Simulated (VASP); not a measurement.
**Re: single point with LDA**

The system is Re.

```xyz
1
Lattice="0.0000 1.9292 1.9292 1.9292 0.0000 1.9292 1.9292 1.9292 0.0000" Properties=species:S:1:pos:R:3 pbc="T T T"
Re    0.0000    0.0000    0.0000
```

This isn't the form of Re at room conditions, which is hcp.

```
Program                : VASP 6.6.1
Task                   : single point
Functional             : LDA
Potentials or basis    : VASP PAW LDA potentials, release 64 (Re)
Cutoff                 : 600 eV
k mesh                 : 8 × 8 × 8
Occupations            : gaussian, width 0.1 eV
Spin                   : no spin polarisation
Dipole correction      : no
Further INCAR settings : ALGO = Normal; EDIFF = 1e-06; NBANDS = 10
```

The pressure is 1.7 GPa and the band gap on the k mesh is zero (an odd number of electrons rules out a gap without spin polarisation).

Levels at points of the mesh, in eV from the Fermi level:
```
           k point  band 1  band 2  band 3  band 4  band 5  band 6  band 7  band 8  band 9
(0.00, 0.00, 0.00)  -10.41   -2.18   -2.18   -2.18    1.13    1.13   13.79   19.56   19.56
(0.50, 0.00, 0.00)   -7.23   -2.40   -2.40    0.22    3.80    3.80   10.19   13.31   20.23
(0.50, 0.50, 0.00)   -7.22   -6.36    2.85    3.75    4.58    4.58   12.36   12.36   13.35
```

Run time: 6.4 s on 1 thread of Intel Xeon 8481C, with other jobs on the host, peak memory 0.13 GiB.

Caveat: spin-orbit coupling is left out, which moves the levels of the heavy elements.
